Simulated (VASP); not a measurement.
A run of VASP 6.6.1:

The input INCAR:

```
SYSTEM = AlGaAs2
ALGO = Normal ; EDIFF = 1E-5
ENCUT = 520 ; GGA = PE
IBRION = 0 ; ISIF = 2
ISMEAR = -1 ; ISYM = 0
LANGEVIN_GAMMA = 10 10 10 ; LASPH = .True.
LCHARG = .False. ; LREAL = .False.
LWAVE = .False. ; MDALGO = 3
NELM = 60 ; NELMIN = 4
NSW = 20 ; POTIM = 2.0
PREC = Accurate ; RANDOM_SEED = 6234 0 0
SIGMA = 0.146 ; TEBEG = 1700.0
TEEND = 1700.0
```

KPOINTS

```
k-points
0
Gamma
  4 4 4
  0 0 0
```

The input POSCAR:

```
AlGaAs2
1.0
    1.8584258963      1.0729626915      6.2356433369
   -1.8584258963      1.0729626915      6.2356433369
    0.0000000000     -2.1459253830      6.2356433369
Al Ga As
1 1 2
Direct
    1.0000000000      0.0000000000      0.0000000000
    0.5000000000      0.5000000000      0.5000000000
    0.2522549748      0.2522549748      0.2522549748
    0.7477450252      0.7477450252      0.7477450252
```

Potentials or basis: VASP PAW PBE potentials, release 64 (Al, Ga_d, As).

The run is started by

```sh
$ cat potpaw_PBE.64/Al/POTCAR potpaw_PBE.64/Ga_d/POTCAR potpaw_PBE.64/As/POTCAR > POTCAR
$ mpirun -np 1 vasp_std > vasp.out
```

Hardware: 1 thread of Intel Xeon 8259CL (shared host).

Estimate the wall time of this run.

It took 26 min on 1 thread of Intel Xeon 8259CL, on a shared host, peak memory 0.44 GiB. Counts: scf iterations 89, k points 36, ion steps 20.
